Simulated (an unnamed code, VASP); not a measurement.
Two plane-wave programs on MnO2

```xyz
6
Lattice="2.8653 0.0000 0.0000 0.0000 3.6840 0.0000 0.0000 0.0000 6.7816" Properties=species:S:1:pos:R:3 pbc="T T T"
Mn    0.0000    0.0000    4.4058
Mn    1.4327    1.8420    2.3758
O     0.0000    1.8420    3.8824
O     1.4327    0.0000    2.8992
O     0.0000    1.8420    1.4160
O     1.4327    0.0000    5.3655
```

Alike in both runs: functional PBE; k mesh 12 × 10 × 6; occupations gaussian, width 0.1 eV; no spin polarisation.

The unnamed code relaxed the structure, and its values are those at the end. VASP's run is a single point on that final structure, the one shown.

|  | VASP | unnamed code |
| --- | --- | --- |
| version | VASP 6.6.1 | unnamed code |
| potentials or method | VASP PAW PBE potentials, release 64 (Mn_pv, O) | scalar-relativistic, plane waves, PAW |
| plane-wave cutoff (eV) | 520 | 420 |
| valence electrons in the cell | 50 | 54 |

The unnamed code gave:

- gap on the k mesh at the Fermi level (eV): none
- pressure (GPa): 0.0
- rms of the force components (eV/Å): 0.000

Problem. Which values does VASP return?

Solution. gap on the k mesh at the Fermi level (eV): none; pressure (GPa): 0.9; rms of the force components (eV/Å): 0.066.

A gap of «none» marks a metal or a gap that the smearing closes. With one functional, cell and mesh, what is left measures potentials, basis and numerics. VASP's potentials hold 50 valence electrons a cell and the unnamed code's 54, so a difference there can come from the potentials and not from the codes.

How long it took:

|  | unnamed code | VASP |
| --- | --- | --- |
| wall time | 9.2 min | not given |
| run on | 1 thread | 1 core |
| processor | Arm Neoverse V2 | Intel Xeon 6975P-C (Granite Rapids) |
| launch command | `dft run input.yaml --threads 1 --pin off --max-ram 2560MiB --backend cpu --events-out ev --progress --plain --runs-dir out` | `mpirun -np 1 vasp_std > vasp.out` |

Each run was timed once on a shared host, so it is rough. The unnamed code's time covers its whole relaxation, of 27 steps. The unnamed code was a development build.
